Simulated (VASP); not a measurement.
# TiO2 (P1) in VASP: single point with r2SCAN

Aim: the single point of TiO2 with r2SCAN.

Program: VASP 6.6.1. These are calculated values, not measurements. Logs are shortened: lines on timing, memory, paths and dates and some standing lists are left out, and cuts for length are marked.

### 1 The cell of the first run

The typed cell holds 9 atoms: a = 5.562 Å, b = 5.562 Å, c = 6.060 Å, α = 90.00°, β = 90.00°, γ = 120.00°.

### 2 Single point, r2SCAN (all O atoms moved -0.100 Å, as atom 4 along Cartesian [1 -1 0])

File POSCAR:

```
TiO2
1.0
    5.5619881362      0.0000000000      0.0000000000
   -2.7809940681      4.8168230215      0.0000000000
    0.0000000000      0.0000000000      6.0602254533
Ti O
3 6
Direct
    0.4661652404      0.0000000000      0.3333333333
    0.0000000000      0.4661652404      0.6666666667
    0.5338347596      0.5338347596      0.0000000000
    0.4135691121      0.2864176277      0.2136009961
    0.7228890820      0.1618845980      0.5469343295
    0.8474221117      0.5957375976      0.8802676628
    0.2663644552      0.4336222846      0.7863990039
    0.1418314255      0.7429422545      0.4530656705
    0.5756844251      0.8674752842      0.1197323372
```

File INCAR.step1:

```
  PREC = Accurate
  ENCUT = 520
  ISMEAR = 0
  SIGMA = 0.05
  LREAL = F
  LASPH = T
  NELM = 100
  NBANDS = 46
  GGA = PE
  ALGO = Normal
  EDIFF = 1E-4
  LWAVE = T
  LCHARG = F
```

File INCAR.step2:

```
  PREC = Accurate
  ENCUT = 520
  EDIFF = 1E-6
  ISMEAR = 0
  SIGMA = 0.05
  LREAL = F
  LASPH = T
  NELM = 100
  ALGO = Normal
  ISIF = 2
  LWAVE = F
  LCHARG = F
  METAGGA = R2SCAN
  LMIXTAU = T
  NBANDS = 46
  ISTART = 1
```

File KPOINTS:

```
Automatic mesh
0
Gamma
  6 6 4
```

Potentials or basis: VASP PAW PBE potentials, release 64 (Ti_sv, O).

Started as:

```bash
> cat potpaw_PBE.64/Ti_sv/POTCAR potpaw_PBE.64/O/POTCAR > POTCAR
> cp INCAR.step1 INCAR
> mpirun -np 1 vasp_std > vasp.out
> cp INCAR.step2 INCAR
> mpirun -np 1 vasp_std > vasp.out
```

OUTCAR:

```text
PREC = Accurate
   ENCUT = 520
   EDIFF = 1E-6
   ISMEAR = 0
   LREAL = F
   LASPH = T
   NELM = 100
   ISIF = 2
   METAGGA = R2SCAN
   ISTART = 1

 ion  position               nearest neighbor table
   1  0.466  0.000  0.333-   9 1.74   5 1.80   8 1.80   4 1.90
   2  0.000  0.466  0.667-   7 1.74   5 1.78   8 1.86   6 1.88
   3  0.534  0.534  0.000-   6 1.76   4 1.76   7 1.84   9 1.90
   4  0.414  0.286  0.214-   3 1.76   1 1.90
   5  0.723  0.162  0.547-   2 1.78   1 1.80
   6  0.847  0.596  0.880-   3 1.76   2 1.88
   7  0.266  0.434  0.786-   2 1.74   3 1.84
   8  0.142  0.743  0.453-   1 1.80   2 1.86
   9  0.576  0.867  0.120-   1 1.74   3 1.90

  LATTYP: Found a hexagonal cell.
 ALAT       =     5.5619881362
 C/A-ratio  =     1.0895789967

  Lattice vectors:

 A1 = (   5.5619881362,   0.0000000000,   0.0000000000)
 A2 = (  -2.7809940681,   4.8168230215,   0.0000000000)
 A3 = (   0.0000000000,   0.0000000000,   6.0602254533)

Analysis of symmetry for initial positions (statically):
=====================================================================
 Subroutine PRICEL returns:
 Original cell was already a primitive cell.

 Routine SETGRP: Setting up the symmetry group for a
 hexagonal supercell.

 Subroutine GETGRP returns: Found  1 space group operations
 (whereof  1 operations were pure point group operations)
 out of a pool of 24 trial point group operations.

The static configuration has the point symmetry C_1 .

Analysis of symmetry for dynamics (positions and initial velocities):
=====================================================================
 Subroutine PRICEL returns:
 Original cell was already a primitive cell.

 Routine SETGRP: Setting up the symmetry group for a
 hexagonal supercell.

 Subroutine GETGRP returns: Found  1 space group operations
 (whereof  1 operations were pure point group operations)
 out of a pool of 24 trial point group operations.

The dynamic configuration has the point symmetry C_1 .

 Subroutine INISYM returns: Found  1 space group operations
 (whereof  1 operations are pure point group operations),
 and found     1 'primitive' translations

----------------------------------------------------------------------------------------

[... 111 lines left out ...]
   NFREE  =      0    steps in history (QN), initial steepest desc. (CG)
   ISIF   =      2    stress and relaxation
   ISYM   =      2    0-nonsym 1-usesym 2-fastsym
   POTIM  = 0.5000    time-step for ionic-motion
   TEBEG  =    0.0;   TEEND  =   0.0 temperature during run
   PSTRESS=    0.0 pullay stress
   NELECT =      72.0000    total number of electrons
   NUPDOWN=      -1.0000    fix difference up-down
   EMIN   =  10.00;   EMAX   =-10.00  energy-range for DOS
   EFERMI =   0.00;   METHOD = LEGACY
   ISMEAR =     0;   SIGMA  =   0.05  broadening in eV -4-tet -1-fermi 0-gaus
   EFERMI_NEDOS =   21; number of points for ismear=-14 and -15
   IALGO  =     38    algorithm
   IMIX   =      4    mixing-type and parameters
     AMIX     =   0.40;   BMIX     =  1.00
     AMIX_MAG =   1.60;   BMIX_MAG =  1.00
  volume/ion in A,a.u.               =      18.04       121.74
  Fermi-wavevector in a.u.,A,eV,Ry     =   1.248416  2.359163 21.205241  1.558541
  Thomas-Fermi vector in A             =   2.382503
   LORBIT       =      0    0 simple, 1 ext, 2 COOP (PROOUT), +10 PAW based schemes
   METAGGA = R2SCAN    functional components
   LHFCALC =     F    Hartree Fock is set to
   AEXX    =    0.0000 exact exchange contribution
   IVDW    =     0    specifies the selected vdW correction
   LEPSILON=     F    determine dielectric tensor
   LRPA    =     F    only Hartree local field effects (RPA)
 non-spin polarized calculation
 Gauss-broadening in eV      SIGMA  =   0.05
  energy-cutoff  :      520.00
  volume of cell :      162.36
 maximum number of plane-waves:      4433
 NGX is ok and might be reduce to    42

 number of electron      72.0000002 magnetization

 Free energy of the ion-electron system (eV)
  ---------------------------------------------------
  ext. energy  EPLUGINS =         0.00000000
  ---------------------------------------------------
  free energy    TOTEN  =      -103.12172822 eV

  energy without entropy =     -103.12172822  energy(sigma->0) =     -103.12172822

 E-fermi :  -1.0537     XC(G=0):  -8.5896

 val. band max:       -1.3653422682   @ k =   0.5000   0.5000   0.0000
 cond. band min:       2.7293984243   @ k =   0.0000   0.0000   0.5000
 fundamental gap:      4.0947406925
 Fermi energy:        -1.0536610380

 k-point     1 :       0.0000    0.0000    0.0000
  band No.  band energies     occupation
      1     -58.7924      2.00000
      2     -58.6844      2.00000
      3     -58.6440      2.00000
      4     -34.2555      2.00000
      5     -34.1345      2.00000
      6     -34.0912      2.00000
[... 1165 lines left out ...]
     45       5.0509      0.00000
     46       5.4059      0.00000

 [... further k-points ...]

------------------------ aborting loop because EDIFF is reached ----------------------------------------

  FORCE on cell =-STRESS in cart. coord.  units (eV):
  Direction    XX          YY          ZZ          XY          YZ          ZX
  --------------------------------------------------------------------------------------
  -------------------------------------------------------------------------------------
  Total        3.4204683     -0.2079916      1.8239451      1.5870626      0.9677841      0.8207995
  in kB       33.7533303     -2.0524700     17.9987697     15.6612027      9.5501354      8.0996850
  external PRESSURE =      16.5665433 kB  Pullay stress =       0.0000000 kB

 VOLUME and BASIS-vectors are now :
 -----------------------------------------------------------------------------
  energy-cutoff  :      520.00
  volume of cell :      162.36
      direct lattice vectors                 reciprocal lattice vectors
     5.561988136  0.000000000  0.000000000     0.179791825  0.103802859  0.000000000
    -2.780994068  4.816823022  0.000000000     0.000000000  0.207605718  0.000000000
     0.000000000  0.000000000  6.060225453     0.000000000  0.000000000  0.165010363

 POSITION                                       TOTAL-FORCE (eV/Angst)
 -----------------------------------------------------------------------------------
      2.59281      0.00000      2.02008        -1.782696      1.098388      0.001869
     -1.29640      2.24544      4.04015        -1.771952      1.856036     -0.355579
      1.48459      2.57139      0.00000        -1.186479      1.287902      0.367145
      1.50374      1.37962      1.29447         0.634796     -1.090113      0.666335
      3.57050      0.77977      3.31455         0.343550     -0.564249      0.185606
      3.05661      2.86956      5.33462         1.287149     -0.327373     -0.700579
      0.27561      2.08868      4.76576         1.257151     -0.437411      0.366503
     -1.27725      3.57862      2.74568         0.197177     -0.744641      0.463867
      0.78951      4.17847      0.72560         1.021305     -1.078538     -0.995168
 -----------------------------------------------------------------------------------
    total drift:                               -0.001282      0.000232      0.000023

  FREE ENERGIE OF THE ION-ELECTRON SYSTEM (eV)
  ---------------------------------------------------
  free  energy   TOTEN  =      -103.1217282196 eV

  energy  without entropy=     -103.1217282196  energy(sigma->0) =     -103.12172822
```

OUTCAR.step1:

```text
PREC = Accurate
   ENCUT = 520
   ISMEAR = 0
   LREAL = F
[... 1426 lines left out ...]
      3.05661      2.86956      5.33462         1.301141     -0.221092     -0.643370
      0.27561      2.08868      4.76576         1.267405     -0.501559      0.315880
     -1.27725      3.57862      2.74568         0.079222     -0.715881      0.408565
      0.78951      4.17847      0.72560         1.047603     -0.975307     -1.026409
 -----------------------------------------------------------------------------------
    total drift:                                0.003577     -0.003262      0.000333

  FREE ENERGIE OF THE ION-ELECTRON SYSTEM (eV)
  ---------------------------------------------------
  free  energy   TOTEN  =       -80.0592698825 eV

  energy  without entropy=      -80.0592698825  energy(sigma->0) =      -80.05926988
```

Run time: 45 min. Hardware: 1 thread of Oxide Virtual Turin-like, shared host; peak memory 0.53 GiB.

What came out:

- Free energy: -103.1217 eV
- Pressure: 1.7 GPa
- Largest force: 2.591 eV/Å
- Band gap on the k mesh: 4.09 eV (least direct gap 4.11 eV)

Forces in eV/Å, atoms in the order of the input:
```
Ti  -1.783  1.098  0.002
Ti  -1.772  1.856 -0.356
Ti  -1.186  1.288  0.367
O    0.635 -1.090  0.666
O    0.344 -0.564  0.186
O    1.287 -0.327 -0.701
O    1.257 -0.437  0.367
O    0.197 -0.745  0.464
O    1.021 -1.079 -0.995
```

Levels at points of the mesh, in eV from the valence-band top:
```tsv
k point	band 34	band 35	band 36	band 37	band 38	band 39
(0.00, 0.00, 0.00)	-0.40	-0.29	-0.22	4.17	4.67	4.70
(0.50, 0.00, 0.00)	-0.68	-0.20	-0.08	4.41	4.50	4.68
(0.00, 0.50, 0.00)	-0.71	-0.22	-0.03	4.33	4.37	4.68
(0.50, 0.50, 0.00)	-0.71	-0.20	0.00	4.35	4.37	4.68
(0.00, 0.00, 0.50)	-0.09	-0.04	-0.01	4.09	4.51	4.53
(0.50, 0.00, 0.50)	-0.45	-0.27	-0.21	4.62	4.79	4.93
(0.00, 0.50, 0.50)	-0.40	-0.31	-0.27	4.61	4.75	4.92
(0.50, 0.50, 0.50)	-0.42	-0.29	-0.22	4.63	4.78	4.92
```

Caveat: the cell differs from its parent crystal (all O atoms moved -0.100 Å, as atom 4 along Cartesian [1 -1 0]); the PAW data sets were made with another functional, which shifts forces and pressure a little.
